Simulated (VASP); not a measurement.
The system is C3S2.

```
S C
1.0
     2.57012    2.50042    0.00000
     2.57012   -2.50042    0.00000
    -1.30561    0.00000   -5.14266
S C
2 3
Direct
  0.80870 0.80870 0.20110
  0.19130 0.19130 0.79890
  0.29890 0.29890 0.26150
  0.70110 0.70110 0.73850
  0.50000 0.50000 0.50000
```

Base run:

- Program: VASP 6.6.1
- Functional: PBE
- Potentials or basis: VASP PAW PBE potentials, release 64 (S, C)
- Cutoff: 600 eV
- k mesh: 5 × 5 × 4
- Occupations: tetrahedron
- Spin: no spin polarisation

Its results: band gap on the k mesh zero (bands 12 and 13 overlap by 1.13 eV); pressure -14.6 GPa; largest force 1.671 eV/Å.

The run is repeated on the same cell with these changes: occupations from tetrahedron to methfessel-paxton, width 0.0269 eV. What comes out?

Band gap on the k mesh zero (bands 12 and 13 overlap by 1.13 eV); pressure -15.2 GPa; largest force 1.550 eV/Å.

Caveats: forces of over 1 eV/Å act on the atoms, so gaps and moduli don't describe the material at rest; the stress differs along the axes, from -22 to -6 GPa (at least some runs); tetrahedron occupations give inexact forces and stress in metals (at least some runs); the stress differs along the axes, from -25 to -7 GPa (at least some runs).

Of two timed runs behind this (PBE single point; inputs of 5 atoms), the shorter needed 23 s of wall time and the longer 66 s, on one MPI rank of Intel Xeon (Emerald Rapids) or Intel Xeon 8481C. Launch command: `mpirun -np 1 vasp_std > vasp.out`. The hosts were shared, so the times are rough.
